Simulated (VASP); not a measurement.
# GaN: G0W0 quasiparticle levels with PBE

Crystal: GaN.

```
Ga N
1.0
     0.00000    2.29393    2.19917
     2.29393    0.00000    2.19917
     2.29393    2.29393    0.00000
Ga N
1 1
Direct
  0.00000 0.00000 0.00000
  0.25000 0.25000 0.25000
```

```json
{
 "Program": "VASP 6.6.1",
 "Task": "G0W0 quasiparticle levels",
 "Functional": "PBE",
 "Potentials or basis": "VASP PAW PBE potentials, release 64 (Ga_d_GW, N_GW)",
 "Cutoff": "500 eV",
 "k mesh": "6 × 6 × 6",
 "Occupations": "gaussian, width 0.01 eV",
 "Spin": "no spin polarisation",
 "Dipole correction": "no",
 "GW scheme": "G0W0",
 "GW iterations": "1",
 "Cutoff of the response function": "150",
 "Frequency points": "96",
 "Empty bands": "96",
 "Further INCAR settings": "ALGO = EVGW0; EDIFF = 1e-08; NBANDS = 105"
}
```

```
Quasiparticle gap                                   : 2.62 eV
Least direct quasiparticle gap                      : 2.62 eV
Band gap of the starting levels on the mesh         : 1.53 eV
Least direct gap of the starting levels on the mesh : 1.53 eV
```

Run time: 13 min on 1 thread of Intel(R) Xeon(R) Platinum 8375C CPU @ 2.90GHz (Ice Lake), with other jobs on the host, peak memory 0.58 GiB.

Caveat: the k points lie up to 0.40 Å⁻¹ apart; bands, screening cutoff and mesh are small and nothing is extrapolated, so the quasiparticle values aren't converged; the structure was generated, so it needn't be the stable form of GaN.
